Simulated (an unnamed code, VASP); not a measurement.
## One calculation of MgSe, two programs

```xyz
2
Lattice="0.0000 2.9735 2.9735 2.9735 0.0000 2.9735 2.9735 2.9735 0.0000" Properties=species:S:1:pos:R:3 pbc="T T T"
Mg    0.0000    0.0000    0.0000
Se    1.4868    1.4868    1.4868
```

Alike in both runs: task single point; functional r2SCAN; k mesh 4 × 4 × 4; no spin polarisation.

|  | VASP | unnamed code |
| --- | --- | --- |
| version | VASP 6.6.1 | unnamed code |
| potentials or method | VASP PAW PBE potentials, release 64 (Mg, Se) | plane waves, PAW |
| plane-wave cutoff (eV) | 660 | 500 |
| occupations | gaussian, width 0.01 eV | fixed |
| valence electrons in the cell | 8 | 26 |

|  | VASP | unnamed code | unnamed code less VASP |
| --- | --- | --- | --- |
| gap on the k mesh at the Fermi level (eV) | 3.31 | 3.33 | +0.016 |

VASP's potentials were made for PBE, not for r2SCAN. VASP's potentials hold 8 valence electrons a cell and the unnamed code's 26, so a difference there can come from the potentials and not from the codes.

The k mesh is coarse, so the values compare programs but aren't converged.

Cost of the runs:

|  | VASP | unnamed code |
| --- | --- | --- |
| wall time | not given | 4.2 s |
| run on | 1 core | 4 threads |
| processor | Intel Xeon 6975P-C (Granite Rapids) | Arm Neoverse V1 |
| launch command | `mpirun -np 1 vasp_std > vasp.out` | `dft run input.yaml --threads 4 --pin off --max-ram 3686MiB --backend cpu --events-out ev --progress --plain --runs-dir out` |

Each time is that of a single run on a host shared with other jobs, which can slow it. A run may also have computed things that aren't shown. The unnamed code was a development build. These times show the scale of the cost.
